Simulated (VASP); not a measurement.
A run of VASP 6.6.1 is set up as follows.

File INCAR:

```
  ALGO = Normal
  EDIFF = 1E-6
  ENCUT = 500
  GGA = RE
  GGA_COMPAT = F
  ISIF = 2
  ISMEAR = 1
  IVDW = 12
  LASPH = T
  LCHARG = F
  LREAL = F
  LWAVE = F
  NBANDS = 21
  NELM = 120
  PREC = Accurate
  SIGMA = 0.05
```

Contents of KPOINTS:

```
k-points
0
Gamma
  6 6 4
```

The input POSCAR:

```
TiH
1.0
    2.9003262109      0.0000000000      0.0000000000
   -1.4501631055      2.5117561779      0.0000000000
    0.0000000000      0.0000000000      4.8633423897
Ti H
2 2
Direct
    0.3333333333      0.6666666667      0.0039264929
    0.6666666667      0.3333333333      0.5039264929
    0.3333333333      0.6666666667      0.3710735071
    0.6666666667      0.3333333333      0.8710735071
```

Potentials or basis: VASP PAW PBE potentials, release 64 (Ti_sv, H).

The run is started by

```sh
$ cat potpaw_PBE.64/Ti_sv/POTCAR potpaw_PBE.64/H/POTCAR > POTCAR
$ mpirun -np 1 vasp_std > vasp.out
```

Task: Estimate the band gap on the k mesh.

Result: Zero (band 13 reaches 9.39 eV, above the bottom of band 14 at 7.87 eV).

Task: What does it give for the pressure?

Result: 9.8 GPa.

Task: Predict the dispersion energy per atom.

Result: -0.752 eV.

Stress tensor (GPa, compression positive):
```
9.83 0.00 0.00
0.00 9.83 0.00
0.00 0.00 9.70
```

Caveat: the k points lie up to 0.42 Å⁻¹ apart; the PAW data sets were made with another functional, which shifts forces and pressure a little; pairwise dispersion overbinds metals, which lowers pressure and volume.

Cost: the revPBE+D3(BJ) single point behind this (4 atoms in its input) took 9.4 s of wall time on one MPI rank of AMD EPYC 9R45 (Zen 5). The host was shared, so the time is rough.
